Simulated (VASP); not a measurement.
The system is SmTa3Cl2.

```xyz
6
Lattice="-3.1249 3.1249 4.0130 3.1249 -3.1249 4.0130 3.1249 3.1249 -4.0130" Properties=species:S:1:pos:R:3 pbc="T T T"
Sm    0.0000    0.0000    0.0000
Ta    0.0000    3.1249    2.0065
Ta    3.1249    0.0000    2.0065
Ta    0.0000    0.0000    4.0130
Cl    0.0000    0.0000    2.2229
Cl    0.0000    0.0000    5.8030
```

The cell was generated, and may not be a known phase.

```yaml
Program: VASP 6.6.1
Task: relaxation of cell and atoms
Functional: PBE
Potentials_or_basis: VASP PAW PBE potentials, release 64 (Sm_3, Ta_pv, Cl), 4f in core
Cutoff: 500 eV
k_mesh: 4 × 4 × 4
Occupations: gaussian, width 0.2 eV
Spin: no spin polarisation
```

At the start: pressure 30.3 GPa; volume 26.12 Å³/atom.

Where does the relaxation end?

Over 31 steps the energy falls by 2771.3 meV/atom and the volume is 19.88 Å³/atom (-23.9 %); space group I4/mmm (No. 139, to 0.1 Å) before and after.

Step by step:
```
step  energy change (eV)  largest force (eV/Å)  pressure (GPa)  volume (Å³)
   1              0.0000               18.6882           30.31       156.75
   2             -4.5228                1.3503          -15.11       236.85
   3             -5.6727                2.1580          -13.00       229.56
   4             -6.1470                2.5658          -12.07       224.95
   5             -6.8528                4.1023          -10.06       212.10
   6             -6.6646                9.7429           -4.95       187.32
   7             -6.6248                6.3263           -7.66       203.37
   8             -6.5868                5.7051           -8.25       206.96
   9            -12.9568                0.0047          -13.88       165.40
  10            -13.3859                0.8847          -10.97       156.85
  11            -12.9655                2.1342           24.49       114.72
  12            -14.2609                1.3728           -0.28       135.48
  13            -14.7426                2.0516            2.29       128.24
  14            -14.8293                0.8133            0.92       130.18
  15            -14.8878                0.6634           -0.88       131.86
  16            -14.9237                0.6022           -3.52       134.63
  17            -14.9531                0.6318           -3.42       134.21
  18            -15.0541                0.8090           -3.21       132.92
  19            -15.3279                1.2447           -3.08       130.29
  20            -16.0098                1.5977           -2.78       124.78
  21            -14.7837                5.3268           15.41       112.75
  22            -16.0636                2.0571           -1.74       123.06
  23            -16.4221                1.2975            1.93       118.03
  24            -16.4373                0.3603            2.79       117.46
  25            -16.4436                0.7102            2.45       117.65
  26            -16.5044                0.5817            1.67       118.17
  27            -16.6081                0.2786           -0.29       119.70
  28            -16.6214                0.1773           -1.02       120.39
  29            -16.6217                0.1603           -1.16       120.52
  30            -16.6253                0.1285           -0.69       120.04
  31            -16.6275                0.0768            0.08       119.28
```

Final structure:
```
Sm Ta Cl
1.0
    -2.44059    2.44059    5.00619
     2.44059   -2.44059    5.00619
     2.44059    2.44059   -5.00619
Sm Ta Cl
1 3 2
Direct
  0.00000 0.00000 0.00000
  0.75000 0.25000 0.50000
  0.25000 0.75000 0.50000
  0.50000 0.50000 0.00000
  0.26304 0.26304 0.00000
  0.73696 0.73696 0.00000
```

Caveat: the volume moved by over 15 % at a fixed basis, so the end points are rough; the run has no spin polarisation; the relaxation stopped at a loose force limit of 0.08 eV/Å, so its end isn't a converged minimum.

Run time: the PBE cell relaxation behind this (6 atoms in its input) needed 33 min on one MPI rank of Intel Xeon 6975P-C (Granite Rapids). Launch command: `mpirun -np 1 vasp_std > vasp.out`. The host was shared with other jobs.
